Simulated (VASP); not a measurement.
# MoSe2 (P6_3/mmc) in VASP: notebook

The runs below take MoSe2 through single point, with LDA.

Everything below comes from runs of VASP 6.6.1. Logs are shortened: lines on timing, memory, paths and dates and some standing lists are left out, and cuts for length are marked.

### 1 The cell of the first run

Symmetry: P6_3/mmc, No. 194, hexagonal system. The conventional cell has a = 3.232 Å, b = 3.232 Å, c = 12.779 Å, α = 90.00°, β = 90.00°, γ = 120.00°. Within 3.3 Å of Mo (site symmetry -6m2) lie 6 Se at 2.50 Å and 6 Mo at 3.23 Å. Se (site symmetry 3m) has 3 Mo at 2.50 Å and 7 Se at 3.23 to 3.32 Å within 3.4 Å.

### 2 Single point, LDA (in-plane strain -0.005)

File INCAR:

```
SYSTEM = MoSe2
ALGO = Normal
EDIFF = 1E-6
ENCUT = 500
GGA = CA
GGA_COMPAT = .False.
ISIF = 2
ISMEAR = 0
LASPH = .True.
LCHARG = .False.
LREAL = .False.
LWAVE = .False.
NBANDS = 35
NELM = 120
PREC = Accurate
SIGMA = 0.01
```

File KPOINTS:

```
k-points
0
Gamma
  6 6 2
  0 0 0
```

File POSCAR:

```
MoSe2
1.0
    3.2322009155      0.0000000000      0.0000000000
   -1.6161004577      2.7991681029      0.0000000000
    0.0000000000      0.0000000000     12.7786616315
Mo Se
2 4
Direct
    0.3333333333      0.6666666667      0.2500000000
    0.6666666667      0.3333333333      0.7500000000
    0.3333333333      0.6666666667      0.6199098052
    0.6666666667      0.3333333333      0.1199098052
    0.3333333333      0.6666666667      0.8800901948
    0.6666666667      0.3333333333      0.3800901948
```

Potentials or basis: VASP PAW LDA potentials, release 64 (Mo_sv, Se).

Run with:

```
cat potpaw_LDA.64/Mo_sv/POTCAR potpaw_LDA.64/Se/POTCAR > POTCAR
mpirun -np 1 vasp_std > vasp.out
```

OUTCAR:

```text
SYSTEM = MoSe2
   EDIFF = 1E-6
   ENCUT = 500
   GGA = CA
   ISIF = 2
   ISMEAR = 0
   LASPH = .True.
   LREAL = .False.
   NELM = 120
   PREC = Accurate

 ion  position               nearest neighbor table
   1  0.333  0.667  0.250-   4 2.50   6 2.50   4 2.50   6 2.50   4 2.50   6 2.50
   2  0.667  0.333  0.750-   3 2.50   5 2.50   3 2.50   5 2.50   3 2.50   5 2.50
   3  0.333  0.667  0.620-   2 2.50   2 2.50   2 2.50
   4  0.667  0.333  0.120-   1 2.50   1 2.50   1 2.50
   5  0.333  0.667  0.880-   2 2.50   2 2.50   2 2.50
   6  0.667  0.333  0.380-   1 2.50   1 2.50   1 2.50

  LATTYP: Found a hexagonal cell.
 ALAT       =     3.2322009155
 C/A-ratio  =     3.9535480515

  Lattice vectors:

 A1 = (   3.2322009155,   0.0000000000,   0.0000000000)
 A2 = (  -1.6161004577,   2.7991681029,   0.0000000000)
 A3 = (   0.0000000000,   0.0000000000,  12.7786616315)

Analysis of symmetry for initial positions (statically):
=====================================================================
 Subroutine PRICEL returns:
 Original cell was already a primitive cell.

 Routine SETGRP: Setting up the symmetry group for a
 hexagonal supercell.

 Subroutine GETGRP returns: Found 24 space group operations
 (whereof 12 operations were pure point group operations)
 out of a pool of 24 trial point group operations.

The static configuration has the point symmetry D_3d.
 The point group associated with its full space group is D_6h.

Analysis of symmetry for dynamics (positions and initial velocities):
=====================================================================
 Subroutine PRICEL returns:
 Original cell was already a primitive cell.

 Routine SETGRP: Setting up the symmetry group for a
 hexagonal supercell.

 Subroutine GETGRP returns: Found 24 space group operations
 (whereof 12 operations were pure point group operations)
 out of a pool of 24 trial point group operations.

The dynamic configuration has the point symmetry D_3d.
 The point group associated with its full space group is D_6h.

 Subroutine INISYM returns: Found 24 space group operations
 (whereof 12 operations are pure point group operations),
 and found     1 'primitive' translations

----------------------------------------------------------------------------------------

[... 89 lines left out ...]
   EDIFF  = 0.1E-05   stopping-criterion for ELM
   LREAL  =      F    real-space projection
   EDIFFG = 0.1E-04   stopping-criterion for IOM
   NSW    =      0    number of steps for IOM
   IBRION =     -1    ionic relax: 0-MD 1-quasi-New 2-CG
   NFREE  =      0    steps in history (QN), initial steepest desc. (CG)
   ISIF   =      2    stress and relaxation
   ISYM   =      2    0-nonsym 1-usesym 2-fastsym
   POTIM  = 0.5000    time-step for ionic-motion
   TEBEG  =    0.0;   TEEND  =   0.0 temperature during run
   PSTRESS=    0.0 pullay stress
   NELECT =      52.0000    total number of electrons
   NUPDOWN=      -1.0000    fix difference up-down
   EMIN   =  10.00;   EMAX   =-10.00  energy-range for DOS
   EFERMI =   0.00;   METHOD = LEGACY
   ISMEAR =     0;   SIGMA  =   0.01  broadening in eV -4-tet -1-fermi 0-gaus
   EFERMI_NEDOS =   21; number of points for ismear=-14 and -15
   IALGO  =     38    algorithm
   IMIX   =      4    mixing-type and parameters
     AMIX     =   0.40;   BMIX     =  1.00
     AMIX_MAG =   1.60;   BMIX_MAG =  1.00
  volume/ion in A,a.u.               =      19.27       130.03
  Fermi-wavevector in a.u.,A,eV,Ry     =   1.254310  2.370303 21.405974  1.573295
  Thomas-Fermi vector in A             =   2.388121
   LORBIT       =      0    0 simple, 1 ext, 2 COOP (PROOUT), +10 PAW based schemes
   GGA     = CA    functional components
   LHFCALC =     F    Hartree Fock is set to
   AEXX    =    0.0000 exact exchange contribution
   IVDW    =     0    specifies the selected vdW correction
   LEPSILON=     F    determine dielectric tensor
   LRPA    =     F    only Hartree local field effects (RPA)
 non-spin polarized calculation
 Gauss-broadening in eV      SIGMA  =   0.01
  energy-cutoff  :      500.00
  volume of cell :      115.61
 maximum number of plane-waves:      2955
 NGX is ok and might be reduce to    24

 number of electron      51.9999989 magnetization

 Free energy of the ion-electron system (eV)
  ---------------------------------------------------
  ext. energy  EPLUGINS =         0.00000000
  ---------------------------------------------------
  free energy    TOTEN  =       -45.26217713 eV

  energy without entropy =      -45.26217713  energy(sigma->0) =      -45.26217713

 E-fermi :   7.1437     XC(G=0): -11.1782

 val. band max:        6.9572951205   @ k =   0.0000   0.0000   0.0000
 cond. band min:       7.7335178960   @ k =   0.1667   0.1667   0.0000
 fundamental gap:      0.7762227755
 Fermi energy:         7.1437049493

 k-point     1 :       0.0000    0.0000    0.0000
  band No.  band energies     occupation
      1     -53.8125      2.00000
      2     -53.8125      2.00000
      3     -28.2214      2.00000
      4     -28.2213      2.00000
      5     -27.9574      2.00000
      6     -27.9574      2.00000
[... 521 lines left out ...]
     34      11.0979      0.00000
     35      13.3813      0.00000

------------------------ aborting loop because EDIFF is reached ----------------------------------------

  FORCE on cell =-STRESS in cart. coord.  units (eV):
  Direction    XX          YY          ZZ          XY          YZ          ZX
  --------------------------------------------------------------------------------------
  -------------------------------------------------------------------------------------
  Total        1.2713231      1.2713231      0.5854771      0.0000000     -0.0000000      0.0000000
  in kB       17.6178865     17.6178865      8.1134917      0.0000000     -0.0000000      0.0000000
  external PRESSURE =      14.4497549 kB  Pullay stress =       0.0000000 kB

 VOLUME and BASIS-vectors are now :
 -----------------------------------------------------------------------------
  energy-cutoff  :      500.00
  volume of cell :      115.61
      direct lattice vectors                 reciprocal lattice vectors
     3.232200915  0.000000000  0.000000000     0.309386708  0.178624499  0.000000000
    -1.616100458  2.799168103  0.000000000     0.000000000  0.357248998  0.000000000
     0.000000000  0.000000000 12.778661632     0.000000000  0.000000000  0.078255457

 POSITION                                       TOTAL-FORCE (eV/Angst)
 -----------------------------------------------------------------------------------
     -0.00000      1.86611      3.19467        -0.000000      0.000000      0.000000
      1.61610      0.93306      9.58400         0.000000      0.000000      0.000000
     -0.00000      1.86611      7.92162         0.000000      0.000000     -0.097934
      1.61610      0.93306      1.53229        -0.000000     -0.000000     -0.097934
     -0.00000      1.86611     11.24637         0.000000     -0.000000      0.097934
      1.61610      0.93306      4.85704        -0.000000     -0.000000      0.097934
 -----------------------------------------------------------------------------------
    total drift:                               -0.000000      0.000000     -0.000000

  FREE ENERGIE OF THE ION-ELECTRON SYSTEM (eV)
  ---------------------------------------------------
  free  energy   TOTEN  =       -45.2621771280 eV

  energy  without entropy=      -45.2621771280  energy(sigma->0) =      -45.26217713
```

OSZICAR:

```text
N       E                     dE             d eps       ncg     rms          rms(c)
DAV:   1     0.441854938907E+03    0.44185E+03   -0.27922E+04  1100   0.135E+03
DAV:   2    -0.224176757160E+02   -0.46427E+03   -0.44735E+03  1132   0.362E+02
DAV:   3    -0.467836545216E+02   -0.24366E+02   -0.23858E+02  1186   0.726E+01
DAV:   4    -0.472393518120E+02   -0.45570E+00   -0.45431E+00  1138   0.933E+00
DAV:   5    -0.472435506037E+02   -0.41988E-02   -0.41973E-02  1141   0.943E-01    0.280E+01
DAV:   6    -0.459040169220E+02    0.13395E+01   -0.76116E+00  1080   0.184E+01    0.732E+00
DAV:   7    -0.456027784708E+02    0.30124E+00   -0.48056E+00  1073   0.129E+01    0.736E+00
DAV:   8    -0.452654296581E+02    0.33735E+00   -0.68884E-01  1088   0.579E+00    0.171E+00
DAV:   9    -0.452661423391E+02   -0.71268E-03   -0.83081E-02  1081   0.133E+00    0.874E-01
DAV:  10    -0.452621308566E+02    0.40115E-02   -0.15929E-02  1077   0.840E-01    0.106E-01
DAV:  11    -0.452622037176E+02   -0.72861E-04   -0.94730E-04  1092   0.150E-01    0.500E-02
DAV:  12    -0.452621786665E+02    0.25051E-04   -0.75220E-05  1103   0.502E-02    0.282E-02
DAV:  13    -0.452621778109E+02    0.85557E-06   -0.36766E-05  1101   0.312E-02    0.165E-02
DAV:  14    -0.452621771280E+02    0.68295E-06   -0.38579E-06   897   0.122E-02
   1 F= -.45262177E+02 E0= -.45262177E+02  d E =-.961025-155
```

stdout:

```text
POSCAR found type information on POSCAR MoSe
 POSCAR found :  2 types and       6 ions
 scaLAPACK will be used
 LDA part: xc-table for (Slater(with rela. corr.)+CA(PZ))
 , standard interpolation
 POSCAR, INCAR and KPOINTS ok, starting setup
 FFT: planning ... GRIDC
 FFT: planning ... GRID_SOFT
 FFT: planning ... GRID
 WAVECAR not read
 entering main loop
```

Run time: 53 s. Hardware: 1 thread of Intel Xeon 8259CL, shared host; peak memory 0.2 GiB.

Results:

```yaml
Free_energy: -45.2622 eV
Pressure: 1.4 GPa
Largest_force: 0.098 eV/Å
Band_gap_on_the_k_mesh: 0.78 eV (least direct gap 1.57 eV)
```

Forces on the atoms (eV/Å):
```
Mo   0.000  0.000  0.000
Mo   0.000  0.000  0.000
Se   0.000  0.000 -0.098
Se   0.000  0.000 -0.098
Se   0.000  0.000  0.098
Se   0.000  0.000  0.098
```

Stress tensor (GPa, compression positive):
```
1.76 0.00 0.00
0.00 1.76 0.00
0.00 0.00 0.81
```

Levels at points of the mesh, in eV from the valence-band top:
```csv
k point,band 23,band 24,band 25,band 26,band 27,band 28,band 29,band 30
"(0.00, 0.00, 0.00)",-1.46,-1.30,-0.77,0.00,2.64,2.64,2.72,2.72
"(0.50, 0.00, 0.00)",-1.22,-1.14,-1.08,-0.78,1.71,1.76,1.90,2.32
"(0.00, 0.00, 0.50)",-1.48,-1.48,-0.19,-0.19,2.66,2.66,2.66,2.66
"(0.50, 0.00, 0.50)",-1.17,-1.17,-0.93,-0.93,1.73,1.73,2.13,2.13
```

Caveat: the cell differs from its parent crystal (in-plane strain -0.005). A k mesh can miss the band edges.

### 3 Single point, LDA (in-plane strain +0.005, then relaxed in part)

File INCAR:

```
PREC = Accurate
ENCUT = 500
EDIFF = 1E-6
ISMEAR = 0
SIGMA = 0.01
LREAL = False
LASPH = True
NELM = 120
ALGO = Normal
ISIF = 2
LWAVE = False
LCHARG = False
NBANDS = 35
GGA_COMPAT = False
```

File KPOINTS:

```
regular mesh
0
Gamma
  6 6 2
```

File POSCAR:

```
MoSe2
1.0
    3.2646853468      0.0000000000      0.0000000000
   -1.6323426734      2.8273004457      0.0000000000
    0.0000000000      0.0000000000     12.6965568778
Mo Se
2 4
Direct
    0.3333333333      0.6666666667      0.2500000000
    0.6666666667      0.3333333333      0.7500000000
    0.3333333333      0.6666666667      0.6199266990
    0.6666666667      0.3333333333      0.1199266990
    0.3333333333      0.6666666667      0.8800733010
    0.6666666667      0.3333333333      0.3800733010
```

Potentials or basis: VASP PAW LDA potentials, release 64 (Mo_sv, Se).

Run with:

```
cat potpaw_LDA.64/Mo_sv/POTCAR potpaw_LDA.64/Se/POTCAR > POTCAR
mpirun -np 1 vasp_std > vasp.out
```

Wall time 69 s (1 thread of Intel Xeon 8259CL, shared host); peak memory 0.2 GiB.

The run converged. Its results:

* Free energy: -45.2668 eV
* Pressure: -0.2 GPa
* Largest force: 0.075 eV/Å
* Band gap on the k mesh: 0.73 eV (least direct gap 1.47 eV)

Forces in eV/Å, atoms in the order of the input:
```
Mo   0.000  0.000  0.000
Mo   0.000  0.000  0.000
Se   0.000  0.000 -0.075
Se   0.000  0.000 -0.075
Se   0.000  0.000  0.075
Se   0.000  0.000  0.075
```

Stress tensor (GPa, compression positive):
```
-0.66  0.00  0.00
 0.00 -0.66  0.00
 0.00  0.00  0.68
```

Levels at points of the mesh, in eV from the valence-band top:
```
           k point  band 22  band 23  band 24  band 25  band 26  band 27  band 28  band 29  band 30  band 31
(0.00, 0.00, 0.00)    -1.62    -1.62    -1.26    -0.72     0.00     2.46     2.46     2.54     2.54     2.65
(0.50, 0.00, 0.00)    -2.28    -1.31    -1.26    -1.19    -0.96     1.50     1.56     1.75     2.14     2.62
(0.00, 0.00, 0.50)    -1.65    -1.65    -1.65    -0.17    -0.17     2.48     2.48     2.48     2.48     2.79
(0.50, 0.00, 0.50)    -2.47    -1.23    -1.23    -1.11    -1.11     1.52     1.52     1.96     1.96     3.12
```

Caveat: the cell differs from its parent crystal (in-plane strain +0.005, then relaxed in part). A k mesh can miss the band edges.

### 4 Single point, LDA (in-plane strain +0.005)

File INCAR:

```
PREC     = Accurate       # precision mode
ENCUT    = 500            # plane-wave cutoff, eV
EDIFF    = 1E-6           # SCF threshold, eV
ISMEAR   = 0              # smearing method
SIGMA    = 0.01           # smearing width, eV
LREAL    = F              # projectors in reciprocal space
LASPH    = T              # aspherical terms in the spheres
NELM     = 120            # most SCF steps
ALGO     = Normal         # electronic algorithm
ISIF     = 2              # what is computed and relaxed
LWAVE    = F              # write WAVECAR
LCHARG   = F              # write CHGCAR
GGA      = CA             # functional
NBANDS   = 35             # bands
GGA_COMPAT= F
```

KPOINTS is that of step 3.

File POSCAR:

```
MoSe2
1.0
    3.2646853468      0.0000000000      0.0000000000
   -1.6323426734      2.8273004457      0.0000000000
    0.0000000000      0.0000000000     12.7022189896
Mo Se
2 4
Direct
    0.3333333333      0.6666666667      0.2500000000
    0.6666666667      0.3333333333      0.7500000000
    0.3333333333      0.6666666667      0.6199098052
    0.6666666667      0.3333333333      0.1199098052
    0.3333333333      0.6666666667      0.8800901948
    0.6666666667      0.3333333333      0.3800901948
```

Run with:

```
cat potpaw_LDA.64/Mo_sv/POTCAR potpaw_LDA.64/Se/POTCAR > POTCAR
mpirun -np 1 vasp_std > vasp.out
```

Wall time 65 s (1 thread of Intel Xeon 8259CL, shared host); peak memory 0.2 GiB.

Results (log left out):

* Free energy: -45.2670 eV
* Pressure: -0.3 GPa
* Largest force: 0.059 eV/Å
* Band gap on the k mesh: 0.73 eV (least direct gap 1.47 eV)

Forces on the atoms (eV/Å):
```
Mo   0.000  0.000  0.000
Mo   0.000  0.000  0.000
Se   0.000  0.000 -0.059
Se   0.000  0.000 -0.059
Se   0.000  0.000  0.059
Se   0.000  0.000  0.059
```

Stress tensor (GPa, compression positive):
```
-0.71  0.00  0.00
 0.00 -0.71  0.00
 0.00  0.00  0.52
```

Levels at points of the mesh, in eV from the valence-band top:
```
           k point  band 23  band 24  band 25  band 26  band 27  band 28  band 29  band 30
(0.00, 0.00, 0.00)    -1.61    -1.25    -0.72     0.00     2.46     2.46     2.54     2.54
(0.50, 0.00, 0.00)    -1.30    -1.26    -1.19    -0.96     1.50     1.56     1.76     2.14
(0.00, 0.00, 0.50)    -1.64    -1.64    -0.17    -0.17     2.48     2.48     2.48     2.48
(0.50, 0.00, 0.50)    -1.23    -1.23    -1.11    -1.11     1.53     1.53     1.97     1.97
```

Caveat: the cell differs from its parent crystal (in-plane strain +0.005).

### 5 Single point, LDA (film at in-plane strain +0.005)

File INCAR:

```
SYSTEM = MoSe2
ALGO = Normal
EDIFF = 1E-6
ENCUT = 500
GGA_COMPAT = .False.
ISIF = 2
ISMEAR = 0
LASPH = .True.
LCHARG = .True.
LELF = .True.
LREAL = .False.
LVHAR = .True.
LWAVE = .False.
NBANDS = 35
NELM = 120
PREC = Accurate
SIGMA = 0.01
```

File KPOINTS:

```
k-points
0
Gamma
  6 6 2
  0 0 0
```

File POSCAR:

```
MoSe2
1.0
    3.2646853468      0.0000000000      0.0000000000
   -1.6323426734      2.8273004457      0.0000000000
    0.0000000000      0.0000000000     12.6965568778
Mo Se
2 4
Direct
    0.3333333333      0.6666666667      0.2500000000
    0.6666666667      0.3333333333      0.7500000000
    0.3333333333      0.6666666667      0.6199266990
    0.6666666667      0.3333333333      0.1199266990
    0.3333333333      0.6666666667      0.8800733010
    0.6666666667      0.3333333333      0.3800733010
```

Run with:

```
cat potpaw_LDA.64/Mo_sv/POTCAR potpaw_LDA.64/Se/POTCAR > POTCAR
mpirun -np 1 vasp_std > vasp.out
```

It took 75 s on 1 thread of Intel Xeon 8259CL, shared host; peak memory 0.2 GiB.

It converged, with:

```yaml
Free_energy: -45.2668 eV
Pressure: -0.2 GPa
Largest_force: 0.075 eV/Å
Band_gap_on_the_k_mesh: 0.73 eV (least direct gap 1.47 eV)
```

Forces on the atoms (eV/Å):
```
Mo   0.000  0.000  0.000
Mo   0.000  0.000  0.000
Se   0.000  0.000 -0.075
Se   0.000  0.000 -0.075
Se   0.000  0.000  0.075
Se   0.000  0.000  0.075
```

Stress tensor (GPa, compression positive):
```
-0.66  0.00  0.00
 0.00 -0.66  0.00
 0.00  0.00  0.68
```

Levels at points of the mesh, in eV from the valence-band top:
```csv
k point,band 22,band 23,band 24,band 25,band 26,band 27,band 28,band 29,band 30,band 31
"(0.00, 0.00, 0.00)",-1.62,-1.62,-1.26,-0.72,0.00,2.46,2.46,2.54,2.54,2.65
"(0.50, 0.00, 0.00)",-2.28,-1.31,-1.26,-1.19,-0.96,1.50,1.56,1.75,2.14,2.62
"(0.00, 0.00, 0.50)",-1.65,-1.65,-1.65,-0.17,-0.17,2.48,2.48,2.48,2.48,2.79
"(0.50, 0.00, 0.50)",-2.47,-1.23,-1.23,-1.11,-1.11,1.52,1.52,1.96,1.96,3.12
```

Caveat: the cell differs from its parent crystal (film at in-plane strain +0.005).

[end of part 1 of 2]
